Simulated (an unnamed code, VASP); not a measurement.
# Two plane-wave programs on GaSb

```
CELL_PARAMETERS angstrom
4.32129 0.00000 0.00000
0.00000 6.11123 0.00000
0.00000 0.00000 27.96387
ATOMIC_POSITIONS crystal
Ga 0.50000 0.56059 0.28675
Ga 0.00000 0.97889 0.34246
Ga 0.50000 0.48697 0.42330
Ga 0.00000 0.98514 0.50000
Ga 0.50000 0.48697 0.57670
Ga 0.00000 0.97888 0.65754
Ga 0.50000 0.56058 0.71326
Sb 0.00000 0.76957 0.25874
Sb 0.50000 0.23085 0.34649
Sb 0.00000 0.73796 0.42194
Sb 0.50000 0.23521 0.50000
Sb 0.00000 0.73796 0.57806
Sb 0.50000 0.23085 0.65351
Sb 0.00000 0.76956 0.74126
```

Alike in both runs: functional PBEsol; k mesh 8 × 6 × 1; occupations gaussian, width 0.1 eV; no spin polarisation.

The unnamed code relaxed the structure, and its values are those at the end. VASP's run is a single point on that final structure, the one shown.

```csv
,VASP,unnamed code
version,VASP 6.6.1,unnamed code
potentials or method,"VASP PAW PBE potentials, release 64 (Ga_d, Sb)","scalar-relativistic, plane waves, PAW"
plane-wave cutoff (eV),520,420
valence electrons in the cell,126,196
```

|  | VASP | unnamed code | unnamed code less VASP |
| --- | --- | --- | --- |
| gap on the k mesh at the Fermi level (eV) | 0.29 | 0.29 | +0.005 |
| least direct gap on the mesh (eV) | 0.59 | 0.58 | -0.002 |
| rms of the force components (eV/Å) | 0.009 | 0.002 | -0.0070 |

VASP's potentials were made for PBE, not for PBEsol. VASP's potentials hold 126 valence electrons a cell and the unnamed code's 196, so a difference there can come from the potentials and not from the codes. The unnamed code's warnings: xc potential rough in thin density.

Neither program's run includes spin-orbit coupling.

Time and hardware:

- unnamed code: 13 min of wall time on 2 threads of an Intel Xeon at 2.7 GHz, started by `dft run input.yaml --threads 2 --pin off --max-ram 5120MiB --backend cpu --events-out ev --progress --plain --runs-dir out`.

Each run was timed once on a shared host, so it is rough. The unnamed code's time covers its whole relaxation, of 7 steps. The unnamed code was a development build.
